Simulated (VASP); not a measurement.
Be3Se2S:

```
Be Se S
1.0
    -2.59254    2.59254    4.20692
     2.59254   -2.59254    4.20692
     2.59254    2.59254   -4.20692
Be Se S
3 2 1
Direct
  0.50000 0.00000 0.50000
  0.00000 0.50000 0.50000
  0.50000 0.50000 0.00000
  0.26826 0.26826 0.00000
  0.73174 0.73174 0.00000
  0.00000 0.00000 0.00000
```

The cell was generated, and may not be a known phase.

- Program: VASP 6.6.1
- Task: relaxation of cell and atoms
- Functional: PBE
- Potentials or basis: VASP PAW PBE potentials, release 64 (Be, Se, S)
- Cutoff: 600 eV
- k mesh: 3 × 3 × 3
- Occupations: gaussian, width 0.15 eV
- Spin: no spin polarisation

At the start: pressure 3.0 GPa; volume 18.85 Å³/atom.

Task: Where does the relaxation end?

Result: Over 15 steps the energy falls by 742.4 meV/atom and the volume is 19.64 Å³/atom (+4.2 %); space group I4/mmm (No. 139, to 0.1 Å) before and after.

The path:
```csv
step,energy change (eV),largest force (eV/Å),pressure (GPa),volume (Å³)
1,0.0000,1.2764,2.99,113.10
2,-1.8356,2.6043,-7.45,117.33
3,-1.8706,2.7318,-7.96,117.58
4,-3.2976,2.6973,-2.84,103.32
5,-3.7477,1.5580,5.65,92.98
6,-4.0774,0.7019,6.93,96.88
7,-4.0781,0.8548,7.06,97.11
8,-4.3520,0.0530,1.66,106.00
9,-4.3939,0.3163,-0.35,110.64
10,-4.3966,0.4180,-0.86,111.99
11,-4.4138,0.2402,-0.54,112.70
12,-4.4330,0.1686,0.24,114.19
13,-4.4340,0.3119,0.52,114.68
14,-4.4425,0.2215,0.44,115.48
15,-4.4542,0.0199,0.29,117.83
```

Final structure:
```
CELL_PARAMETERS angstrom
-2.19368 2.19368 6.12113
2.19368 -2.19368 6.12113
2.19368 2.19368 -6.12113
ATOMIC_POSITIONS crystal
Be 0.50000 0.00000 0.50000
Be 0.00000 0.50000 0.50000
Be 0.50000 0.50000 0.00000
Se 0.34224 0.34224 0.00000
Se 0.65776 0.65776 0.00000
S 0.00000 0.00000 0.00000
```

Caveat: the k points lie up to 0.51 Å⁻¹ apart in the final cell; a cell axis changed by over 15 % at a fixed basis, so the end point is rough.

Run time: the PBE cell relaxation behind this (6 atoms in its input) took 5 min of wall time on one MPI rank of Intel Xeon (Emerald Rapids). The command was `mpirun -np 1 vasp_std > vasp.out`. The host was shared with other jobs.
